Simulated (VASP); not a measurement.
Crystal: Te2As.

```
Te As
1.0
     0.00000    3.35146    3.35146
     3.35146    0.00000    3.35146
     3.35146    3.35146    0.00000
Te As
2 1
Direct
  0.25000 0.25000 0.25000
  0.75000 0.75000 0.75000
  0.00000 0.00000 0.00000
```

The cell was generated, and may not be a known phase.

| Quantity | Value |
| --- | --- |
| Program | VASP 6.6.1 |
| Task | relaxation of cell and atoms |
| Functional | PBE |
| Potentials or basis | VASP PAW PBE potentials, release 64 (Te, As) |
| Cutoff | 500 eV |
| k mesh | 5 × 5 × 5 |
| Occupations | gaussian, width 0.2 eV |
| Spin | no spin polarisation |

At the start: pressure 12.6 GPa; volume 25.10 Å³/atom.

Task: Where does the relaxation end?

Result: Over 3 steps the energy falls by 160.2 meV/atom and the volume is 29.84 Å³/atom (+18.9 %); space group Fm-3m (No. 225, to 0.1 Å) before and after.

Step by step:
| step | energy change (eV) | largest force (eV/Å) | pressure (GPa) | volume (Å³) |
| --- | --- | --- | --- | --- |
| 1 | 0.0000 | 0.0000 | 12.65 | 75.29 |
| 2 | -0.3527 | 0.0000 | -3.96 | 99.00 |
| 3 | -0.4807 | 0.0000 | 0.03 | 89.51 |

Final structure:
```cif
data_structure
_symmetry_space_group_name_H-M 'P 1'
_symmetry_Int_Tables_number 1
_cell_length_a 5.0210
_cell_length_b 5.0210
_cell_length_c 5.0210
_cell_angle_alpha 60.000
_cell_angle_beta 60.000
_cell_angle_gamma 60.000
_cell_volume 89.51
loop_
_atom_site_label
_atom_site_type_symbol
_atom_site_fract_x
_atom_site_fract_y
_atom_site_fract_z
_atom_site_occupancy
Te1 Te 0.25000 0.25000 0.25000 1
Te2 Te 0.75000 0.75000 0.75000 1
As1 As 0.00000 0.00000 0.00000 1
```

Caveat: the volume moved by over 15 % at a fixed basis, so the end points are rough; an odd number of electrons without spin polarisation forces a metal; a magnetic or distorted state may lie lower.

The PBE cell relaxation behind this (3 atoms in its input) took 36 s of wall time on one MPI rank of Intel Xeon 8259CL. Launch command: `mpirun -np 1 vasp_std > vasp.out`. The host was shared with other jobs.
